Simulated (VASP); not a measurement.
# SnTe (Fm-3m) in VASP: elastic constants with LDA

Aim: the elastic constants of SnTe with LDA.

Program: VASP 6.6.1. These are calculated values, not measurements. Logs are shortened: lines on timing, memory, paths and dates and some standing lists are left out, and cuts for length are marked.

### 1 The cell of the first run

It takes space group Fm-3m (No. 225, cubic). Conventional cell: a = 6.236 Å, b = 6.236 Å, c = 6.236 Å, α = 90.00°, β = 90.00°, γ = 90.00°. Within 4.1 Å of Sn (site symmetry m-3m) lie 6 Te at 3.12 Å. Within 4.1 Å of Te (site symmetry m-3m) lie 6 Sn at 3.12 Å.

### 2 Elastic constants, LDA

File INCAR:

```
SYSTEM = SnTe
PREC     = Accurate       ! precision mode
ENCUT    = 500            ! plane-wave cutoff, eV
EDIFF    = 1E-8           ! SCF threshold, eV
ISMEAR   = 0              ! smearing method
SIGMA    = 0.01           ! smearing width, eV
LREAL    = .FALSE.        ! projectors in reciprocal space
LASPH    = .TRUE.         ! aspherical terms in the spheres
NELM     = 120            ! most SCF steps
ALGO     = Normal         ! electronic algorithm
ISIF     = 3              ! what is computed and relaxed
LWAVE    = .FALSE.        ! write WAVECAR
LCHARG   = .FALSE.        ! write CHGCAR
GGA      = CA             ! functional
NBANDS   = 17             ! bands
IBRION   = 6              ! ionic algorithm
NFREE    = 2            
POTIM    = 0.015          ! step
NSW      = 1              ! ionic steps
GGA_COMPAT= .FALSE.
```

File KPOINTS:

```
regular mesh
0
G
  10 10 10
  0 0 0
```

File POSCAR:

```
SnTe
1.0
    3.1181440746      3.1181440746      0.0000000000
   -3.1181440746      3.1181440746      0.0000000000
    0.0000000000      3.1181440746      3.1181440746
Sn Te
1 1
Direct
    0.0000000000      0.0000000000      0.0000000000
    0.5000000000      0.5000000000      0.0000000000
```

Potentials or basis: VASP PAW LDA potentials, release 64 (Sn_d, Te).

Launch:

```bash
> cat potpaw_LDA.64/Sn_d/POTCAR potpaw_LDA.64/Te/POTCAR > POTCAR
> mpirun -np 1 vasp_std > vasp.out
```

OUTCAR:

```text
SYSTEM = SnTe
   PREC = Accurate
   ENCUT = 500
   EDIFF = 1E-8
   ISMEAR = 0
   LREAL = .FALSE.
   LASPH = .TRUE.
   NELM = 120
   ISIF = 3
   GGA = CA
   IBRION = 6
   NFREE = 2
   POTIM = 0.015
   NSW = 1

 ion  position               nearest neighbor table
   1  0.000  0.000  0.000-   2 3.12   2 3.12   2 3.12   2 3.12   2 3.12   2 3.12
   2  0.500  0.500  0.000-   1 3.12   1 3.12   1 3.12   1 3.12   1 3.12   1 3.12

  LATTYP: Found a face centered cubic cell.
 ALAT       =     6.2362881492

  Lattice vectors:

 A1 = (   0.0000000000,   3.1181440746,   3.1181440746)
 A2 = (   3.1181440746,   0.0000000000,   3.1181440746)
 A3 = (   3.1181440746,   3.1181440746,   0.0000000000)

Analysis of symmetry for initial positions (statically):
=====================================================================
 Subroutine PRICEL returns:
 Original cell was already a primitive cell.

 Routine SETGRP: Setting up the symmetry group for a
 face centered cubic supercell.

 Subroutine GETGRP returns: Found 48 space group operations
 (whereof 48 operations were pure point group operations)
 out of a pool of 48 trial point group operations.

The static configuration has the point symmetry O_h .

Analysis of symmetry for dynamics (positions and initial velocities):
=====================================================================
 Subroutine PRICEL returns:
 Original cell was already a primitive cell.

 Routine SETGRP: Setting up the symmetry group for a
 face centered cubic supercell.

 Subroutine GETGRP returns: Found 48 space group operations
 (whereof 48 operations were pure point group operations)
 out of a pool of 48 trial point group operations.

The dynamic configuration has the point symmetry O_h .

 Subroutine INISYM returns: Found 48 space group operations
 (whereof 48 operations are pure point group operations),
 and found     1 'primitive' translations

----------------------------------------------------------------------------------------

                                     Primitive cell

  volume of cell :      60.6343

  direct lattice vectors                    reciprocal lattice vectors
     3.118144075  3.118144075  0.000000000     0.160351795  0.160351795 -0.160351795
    -3.118144075  3.118144075  0.000000000    -0.160351795  0.160351795 -0.160351795
     0.000000000  3.118144075  3.118144075     0.000000000  0.000000000  0.320703590

  length of vectors
     4.409721640  4.409721640  4.409721640     0.277737456  0.277737456  0.320703590

  position of ions in fractional coordinates (direct lattice)
     0.000000000  0.000000000  0.000000000
     0.500000000  0.500000000  0.000000000

  ion indices of the primitive-cell ions
   primitive index   ion index
                 1           1
                 2           2

----------------------------------------------------------------------------------------

 KPOINTS: regular mesh

Automatic generation of k-mesh.
 Grid dimensions read from file:
 generate k-points for:   10   10   10

 Generating k-lattice:

  Cartesian coordinates                     Fractional coordinates (reciprocal lattice)
     0.016035180  0.016035180 -0.016035180     0.100000000  0.000000000  0.000000000
    -0.016035180  0.016035180 -0.016035180     0.000000000  0.100000000  0.000000000
     0.000000000  0.000000000  0.032070359     0.000000000  0.000000000  0.100000000

  Length of vectors
     0.027773746  0.027773746  0.032070359

  Shift w.r.t. Gamma in fractional coordinates (k-lattice)
     0.000000000  0.000000000  0.000000000

 Subroutine IBZKPT returns following result:
 ===========================================

 Found     47 irreducible k-points:

 Following reciprocal coordinates:
            Coordinates               Weight
  0.000000  0.000000  0.000000      1.000000
  0.100000  0.000000  0.000000      8.000000
[... 54 lines left out ...]
   EMIN   =  10.00;   EMAX   =-10.00  energy-range for DOS
   EFERMI =   0.00;   METHOD = LEGACY
   ISMEAR =     0;   SIGMA  =   0.01  broadening in eV -4-tet -1-fermi 0-gaus
   EFERMI_NEDOS =   21; number of points for ismear=-14 and -15
   IALGO  =     38    algorithm
   IMIX   =      4    mixing-type and parameters
     AMIX     =   0.40;   BMIX     =  1.00
     AMIX_MAG =   1.60;   BMIX_MAG =  1.00
  volume/ion in A,a.u.               =      30.32       204.59
  Fermi-wavevector in a.u.,A,eV,Ry     =   1.131129  2.137523 17.408000  1.279452
  Thomas-Fermi vector in A             =   2.267827
   LORBIT       =      0    0 simple, 1 ext, 2 COOP (PROOUT), +10 PAW based schemes
   GGA     = CA    functional components
   LHFCALC =     F    Hartree Fock is set to
   AEXX    =    0.0000 exact exchange contribution
   IVDW    =     0    specifies the selected vdW correction
   LEPSILON=     F    determine dielectric tensor
   LRPA    =     F    only Hartree local field effects (RPA)
 finite differences with symmetry
 non-spin polarized calculation
 Gauss-broadening in eV      SIGMA  =   0.01
  energy-cutoff  :      500.00
  volume of cell :       60.63
 maximum number of plane-waves:      1572
   NGX = 17   NGY = 17   NGZ = 17

--------------------------------------- Ionic step        1  -------------------------------------------

 number of electron      20.0000007 magnetization

 Free energy of the ion-electron system (eV)
  ---------------------------------------------------
  ext. energy  EPLUGINS =         0.00000000
  ---------------------------------------------------
  free energy    TOTEN  =        -8.83240861 eV

  energy without entropy =       -8.83240861  energy(sigma->0) =       -8.83240861

------------------------ aborting loop because EDIFF is reached ----------------------------------------

  FORCE on cell =-STRESS in cart. coord.  units (eV):
  Direction    XX          YY          ZZ          XY          YZ          ZX
  --------------------------------------------------------------------------------------
  -------------------------------------------------------------------------------------
  Total        0.0169803      0.0169803      0.0169803      0.0000000      0.0000000      0.0000000
  in kB        0.4486819      0.4486819      0.4486819      0.0000000      0.0000000      0.0000000
  external PRESSURE =       0.4486819 kB  Pullay stress =       0.0000000 kB
[... 89 lines left out ...]
  FREE ENERGIE OF THE ION-ELECTRON SYSTEM (eV)
  ---------------------------------------------------
  free  energy   TOTEN  =        -8.8255419820 eV

  energy  without entropy=       -8.8255419820  energy(sigma->0) =       -8.82554198

[... ionic steps 4 to 14 ...]

--------------------------------------- Ionic step       15  -------------------------------------------

 number of electron      20.0000004 magnetization

------------------------ aborting loop because EDIFF is reached ----------------------------------------
[... 67 lines left out ...]
--------------------------------------- Ionic step       17  -------------------------------------------

 number of electron      20.0000008 magnetization

 Free energy of the ion-electron system (eV)
  ---------------------------------------------------
  ext. energy  EPLUGINS =         0.00000000
  ---------------------------------------------------
  free energy    TOTEN  =        -8.83238902 eV

  energy without entropy =       -8.83238902  energy(sigma->0) =       -8.83238902

 E-fermi :   7.1764     XC(G=0):  -9.8766

 val. band max:        7.0662141566   @ k =   0.5000   0.0000   0.0000
 cond. band min:       7.2792750985   @ k =   0.5000   0.0000   0.0000
 fundamental gap:      0.2130609418
 Fermi energy:         7.1763559551

 k-point     1 :       0.0000    0.0000    0.0000
  band No.  band energies     occupation
      1     -14.6706      2.00000
      2     -14.6705      2.00000
      3     -14.6595      2.00000
      4     -14.6595      2.00000
      5     -14.6595      2.00000
      6      -5.9167      2.00000
[... 457 lines left out ...]
      4     -14.6514      2.00000
      5     -14.6494      2.00000
      6      -4.2376      2.00000
[... 9 lines left out ...]
     16      15.2225      0.00000
     17      17.7725      0.00000

 [... further k-points ...]
[... 5 lines left out ...]
  --------------------------------------------------------------------------------------
  -------------------------------------------------------------------------------------
  Total        0.0200501      0.0177256      0.0177256     -0.0000000     -0.0000000     -0.0000000
  in kB        0.5297958      0.4683740      0.4683740     -0.0000000     -0.0000000     -0.0000000
  external PRESSURE =       0.4888479 kB  Pullay stress =       0.0000000 kB
[... 17 lines left out ...]
  FREE ENERGIE OF THE ION-ELECTRON SYSTEM (eV)
  ---------------------------------------------------
  free  energy   TOTEN  =        -8.8323890160 eV

  energy  without entropy=       -8.8323890160  energy(sigma->0) =       -8.83238902

 INTERNAL STRAIN TENSORS FROM STRAINED CELLS
 ============================================

 INTERNAL STRAIN TENSOR FOR ION    1 for displacements in x,y,z  (eV/Angst):
          X           Y           Z          XY          YZ          ZX
  --------------------------------------------------------------------------------
  x     0.00000    -0.00000     0.00000     0.00000     0.00000    -0.00000
  y     0.00000    -0.00000     0.00000     0.00000     0.00000     0.00000
  z     0.00000     0.00000     0.00000     0.00000     0.00000     0.00000

 INTERNAL STRAIN TENSORS FROM DISPLACED ATOMS
 ============================================

 INTERNAL STRAIN TENSOR FOR ION    1 for displacements in x,y,z  (eV/Angst):
          X           Y           Z          XY          YZ          ZX
  --------------------------------------------------------------------------------
  x     0.00000     0.00000     0.00000     0.00000     0.00000     0.00000
  y     0.00000     0.00000     0.00000     0.00000     0.00000     0.00000
  z     0.00000     0.00000     0.00000     0.00000     0.00000     0.00000

 INTERNAL STRAIN TENSOR FOR ION    2 for displacements in x,y,z  (eV/Angst):
          X           Y           Z          XY          YZ          ZX
  --------------------------------------------------------------------------------
  x     0.00000     0.00000     0.00000     0.00000     0.00000     0.00000
  y     0.00000     0.00000     0.00000     0.00000     0.00000     0.00000
  z     0.00000     0.00000     0.00000     0.00000     0.00000     0.00000

 Eigenvectors and eigenvalues of the dynamical matrix
 ----------------------------------------------------

   1 f  =    0.875321 THz     5.499804 2PiTHz   29.197564 cm-1     3.620035 meV
             X         Y         Z           dx          dy          dz
      0.000000  0.000000  0.000000     0.741901   -0.000000    0.000000
      0.000000  3.118144  0.000000    -0.670510    0.000000    0.000000
[... 21 lines left out ...]
   6 f/i=    0.028416 THz     0.178545 2PiTHz    0.947865 cm-1     0.117520 meV
             X         Y         Z           dx          dy          dz
      0.000000  0.000000  0.000000     0.239916    0.520881    0.347429
      0.000000  3.118144  0.000000     0.265460    0.576340    0.384421

--------------------------------------------------------------------------------------------------------

 ELASTIC MODULI CONTR FROM IONIC RELAXATION (kBar)
 Direction    XX          YY          ZZ          XY          YZ          ZX
 --------------------------------------------------------------------------------
 XX           0.0000      0.0000      0.0000      0.0000      0.0000      0.0000
 YY           0.0000      0.0000      0.0000      0.0000      0.0000      0.0000
 ZZ           0.0000      0.0000      0.0000      0.0000      0.0000      0.0000
 XY           0.0000      0.0000      0.0000      0.0000      0.0000      0.0000
 YZ           0.0000      0.0000      0.0000      0.0000      0.0000      0.0000
 ZX           0.0000      0.0000      0.0000      0.0000      0.0000      0.0000
 --------------------------------------------------------------------------------

 TOTAL ELASTIC MODULI (kBar)
 Direction    XX          YY          ZZ          XY          YZ          ZX
 --------------------------------------------------------------------------------
 XX        1463.9837     35.0286     35.0286     -0.0000     -0.0000     -0.0000
 YY          35.0286   1463.9837     35.0286      0.0000      0.0000     -0.0000
 ZZ          35.0286     35.0286   1463.9837     -0.0000      0.0000     -0.0000
 XY          -0.0000      0.0000     -0.0000    177.4146      0.0000      0.0000
 YZ          -0.0000      0.0000      0.0000      0.0000    177.4146      0.0000
 ZX          -0.0000     -0.0000     -0.0000      0.0000      0.0000    177.4146
 --------------------------------------------------------------------------------
```

Run time: 30 min. Hardware: 1 thread of Oxide Virtual Turin-like, shared host; peak memory 0.49 GiB.

Results:

* Elastic constants C11, C12, C44: 146, 4, 18 GPa
* Voigt bulk modulus: 51 GPa
* Highest phonon frequency at Γ, LO-TO splitting left out: 29 cm⁻¹

Phonon frequencies in cm⁻¹ (negative: imaginary):
| q point | frequencies |
| --- | --- |
| (0.000, 0.000, 0.000) | -1 -1 -1 29 29 29 |

Elastic tensor in Voigt notation (GPa, in the Cartesian axes of the cell as first typed):
```
146   4   4   0   0   0
  4 146   4   0   0   0
  4   4 146   0   0   0
  0   0   0  18   0   0
  0   0   0   0  18   0
  0   0   0   0   0  18
```

Clamped-ion elastic tensor (GPa):
```
146   4   4   0   0   0
  4 146   4   0   0   0
  4   4 146   0   0   0
  0   0   0  18   0   0
  0   0   0   0  18   0
  0   0   0   0   0  18
```

Note on the elastic constants: the cell is under a pressure of 0.04 GPa, the mean of the first three numbers on OUTCAR's first "in kB" line. With IBRION = 6, VASP's tables follow a convention in which the nine constants of the upper-left block (C11, C12, …, C33) lack the cell's pressure, while stability, moduli and sound speeds follow from the slopes of stress against strain, which include it. So 0.04 GPa was added to those nine, and the others, such as C44, are unchanged. The table in the OUTCAR excerpt is as VASP printed it.

Caveat: spin-orbit coupling is left out, which moves the levels of the heavy elements.
